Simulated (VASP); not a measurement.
A run of VASP 6.6.1:

INCAR

```
PREC = Accurate ; ENCUT = 520
EDIFF = 1E-6 ; ISMEAR = 0
SIGMA = 0.1366 ; LREAL = False
LASPH = True ; NELM = 120
ALGO = Normal ; ISIF = 2
LWAVE = False ; LCHARG = False
GGA = PE ; NBANDS = 22
NELECT = 24.0 ; GGA_COMPAT = False
```

KPOINTS

```
Automatic mesh
0
Gamma
  4 7 7
```

The input POSCAR:

```
SiCN
1.0
   -2.1801760000      4.6833890000      2.2385810000
    2.0444480000     -0.0128500000      2.1285530000
    2.0769550000      2.3127630000     -0.0453570000
C N Si
2 2 2
Direct
    0.1108810000      0.4379670000      0.2112320000
    0.4059830000      0.0765480000      0.7804360000
    0.6617040000      0.8627620000      0.1786150000
    0.8495760000      0.6435960000      0.7703520000
    0.9974280000      0.0019650000      0.0223880000
    0.5258780000      0.4919230000      0.9396740000
```

Potentials or basis: VASP PAW PBE potentials, release 64 (C, N, Si).

Command:

```console
$ cat potpaw_PBE.64/C/POTCAR potpaw_PBE.64/N/POTCAR potpaw_PBE.64/Si/POTCAR > POTCAR
$ mpirun -np 1 vasp_std > vasp.out
```

Hardware: 1 thread of AMD EPYC (Zen 4), on a shared host.

Q: Estimate the wall time of this run.

A: Run time: 92 s on 1 thread of AMD EPYC (Zen 4) (shared host), peak memory 0.18 GiB. Counts: scf iterations 15, k points 99.
